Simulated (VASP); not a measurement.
**InGaP2: single point with PBEsol**

InGaP2:

```
CELL_PARAMETERS angstrom
2.71924 2.71924 0.00000
-2.71924 2.71924 0.00000
0.00000 0.00000 5.88664
ATOMIC_POSITIONS crystal
In 0.00000 0.00000 0.01651
P 0.50000 0.00000 0.28781
P 0.00000 0.50000 0.74522
Ga 0.50000 0.50000 0.51651
```

```
Program             : VASP 6.6.1
Task                : single point
Functional          : PBEsol
Potentials or basis : VASP PAW PBE potentials, release 64 (In_d, P, Ga_d)
Cutoff              : 400 eV
k mesh              : 6 × 6 × 4
Occupations         : fermi-dirac, width 0.05 eV
Spin                : no spin polarisation
```

- Pressure: 2.9 GPa
- Largest force: 0.007 eV/Å
- Band gap on the k mesh: 1.01 eV

Forces on the atoms (eV/Å):
```
In   0.000  0.000  0.000
P    0.000  0.000  0.007
P    0.000  0.000 -0.007
Ga   0.000  0.000  0.000
```

Stress tensor (GPa, compression positive):
```
 4.40  0.00  0.00
 0.00  4.40  0.00
 0.00  0.00 -0.14
```

Levels at points of the mesh, in eV from the valence-band top:
```tsv
k point	band 15	band 16	band 17	band 18	band 19	band 20	band 21	band 22
(0.00, 0.00, 0.00)	-2.59	-0.59	0.00	0.00	1.01	1.69	2.21	3.75
(0.50, 0.00, 0.00)	-3.90	-3.62	-1.42	-0.72	2.70	3.82	4.61	4.73
(0.50, 0.50, 0.00)	-3.21	-2.97	-2.97	-2.79	1.15	1.15	1.31	1.71
(0.00, 0.00, 0.50)	-1.97	-1.97	-1.22	-1.22	2.11	2.27	3.15	3.67
(0.50, 0.00, 0.50)	-1.60	-1.59	-1.40	-0.64	1.04	1.39	3.89	4.75
(0.50, 0.50, 0.50)	-3.70	-3.64	-3.56	-3.56	3.85	3.85	3.93	4.11
```

It took 42 s on 1 thread of Intel Xeon 8481C, on a shared host, peak memory 0.2 GiB.

Caveat: the PAW data sets were made with another functional, which shifts forces and pressure a little; spin-orbit coupling is left out, which moves the levels of the heavy elements. A k mesh can miss the band edges.
